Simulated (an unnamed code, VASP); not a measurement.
# Two plane-wave programs on Si

INCAR

```
  PREC = Accurate
  ENCUT = 520
  EDIFF = 1E-7
  ISMEAR = 0
  SIGMA = 0.15
  LREAL = False
  LASPH = True
  NELM = 60
  ALGO = Normal
  ISIF = 2
  LWAVE = False
  LCHARG = True
  GGA = PE
  IVDW = 12
  LELF = True
  LVHAR = True
  NBANDS = 11
```

Contents of KPOINTS:

```
Automatic mesh
0
Gamma
  24 24 14
```

File POSCAR:

```
Si
1.0
    2.6369973380      0.0000000000      0.0329624667
   -1.3184986690      2.2837066844     -0.0164812334
    0.0563623936      0.0000000000      4.5089914857
Si
2
Direct
    0.3333333333      0.6666666667      0.2500000000
    0.6666666667      0.3333333333      0.7500000000
```

Input for the unnamed code:

```yaml
crystal:
  lattice:
    - [2.636997338, 0.0, 0.0329624667]
    - [-1.318498669, 2.2837066844, -0.0164812334]
    - [0.0563623936, 0.0, 4.5089914857]
  atoms:
    - { symbol: Si, position: [0.3333333333, 0.6666666667, 0.25] }
    - { symbol: Si, position: [0.6666666667, 0.3333333333, 0.75] }
basis:
  ecutwfc: 420
kpoints:
  mp_grid: { grid: [24, 24, 14] }
hamiltonian:
  xc: pbe
  dispersion: d3bj
scf:
  occupations: { method: gaussian, width: 0.15 }
output:
  forces: true
  stress: true
  eigenvalues: true
```

Change from the starting cell: strain +0.0250 x Voigt [0, 0, 0, 0, 1, 0], atoms carried along.

Alike in both runs: task single point; functional PBE; dispersion D3(BJ); k mesh 24 × 24 × 14; occupations gaussian, width 0.15 eV; no spin polarisation.

|  | VASP | unnamed code |
| --- | --- | --- |
| version | VASP 6.6.1 | unnamed code |
| potentials or method | VASP PAW PBE potentials, release 64 (Si) | scalar-relativistic, plane waves, PAW |
| plane-wave cutoff (eV) | 520 | 420 |
| valence electrons in the cell | 8 | 8 |

```csv
,VASP,unnamed code,unnamed code less VASP
gap on the k mesh at the Fermi level (eV),none,none,-
pressure (GPa),-0.1,0.0,+0.05
"traceless stress, the component that is largest in VASP (GPa)",-0.66,-0.66,-0.002
```

A gap of «none» marks a metal or a gap that the smearing closes.

Cost of the runs:

|  | unnamed code | VASP |
| --- | --- | --- |
| wall time | 21 s | not given |
| run on | 1 thread | 1 core |
| processor | Intel Xeon at 2.7 GHz | AMD EPYC 9R45 (Zen 5) |
| launch command | `dft run input.yaml --threads 1 --pin off --max-ram 2560MiB --backend cpu --events-out ev --progress --plain --runs-dir out` | `mpirun -np 1 vasp_std > vasp.out` |

Each run was timed once on a host shared with other jobs, which can slow it. A run may also have computed things that aren't shown. The unnamed code was a development build.
